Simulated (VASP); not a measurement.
## Cu3I: single point with PBE

The system is Cu3I.

```
CELL_PARAMETERS angstrom
4.05247 0.00000 0.00000
0.00000 4.05247 0.00000
0.00000 0.00000 4.05247
ATOMIC_POSITIONS crystal
Cu 0.00000 0.50000 0.50000
Cu 0.50000 0.00000 0.50000
Cu 0.50000 0.50000 0.00000
I 0.00000 0.00000 0.00000
```

```yaml
Program: VASP 6.6.1
Task: single point
Functional: PBE
Potentials_or_basis: VASP PAW PBE potentials, release 64 (Cu, I)
Cutoff: 520 eV
k_mesh: 10 × 10 × 10
Occupations: gaussian, width 0.01 eV
Spin: no spin polarisation
Dipole_correction: no
Further_INCAR_settings: ALGO = Normal; EDIFF = 1e-06; NBANDS = 28
```

```
Pressure               : 0.1 GPa
Band gap on the k mesh : zero (bands 20 and 21 overlap by 0.47 eV)
```

Levels at points of the mesh, in eV from the Fermi level:
```tsv
k point	band 16	band 17	band 18	band 19	band 20	band 21	band 22	band 23	band 24	band 25
(0.00, 0.00, 0.00)	-2.68	-2.52	-2.37	-2.37	-2.37	1.92	1.92	4.61	4.61	4.61
(0.50, 0.00, 0.00)	-2.65	-2.36	-1.76	-1.76	-1.61	1.39	2.10	2.10	2.63	3.90
(0.50, 0.50, 0.00)	-2.92	-2.80	-2.25	-2.25	-0.98	1.14	3.29	3.29	3.91	3.91
(0.50, 0.50, 0.50)	-2.95	-2.47	-2.47	-2.47	-1.55	-0.07	-0.07	-0.07	7.95	7.95
```

Wall time 2.1 min on 1 thread of Intel(R) Xeon(R) Platinum 8259CL CPU @ 2.50GHz (Skylake/Cascade Lake) (shared host), peak memory 0.23 GiB.

Caveat: spin-orbit coupling is left out, which moves the levels of the heavy elements.
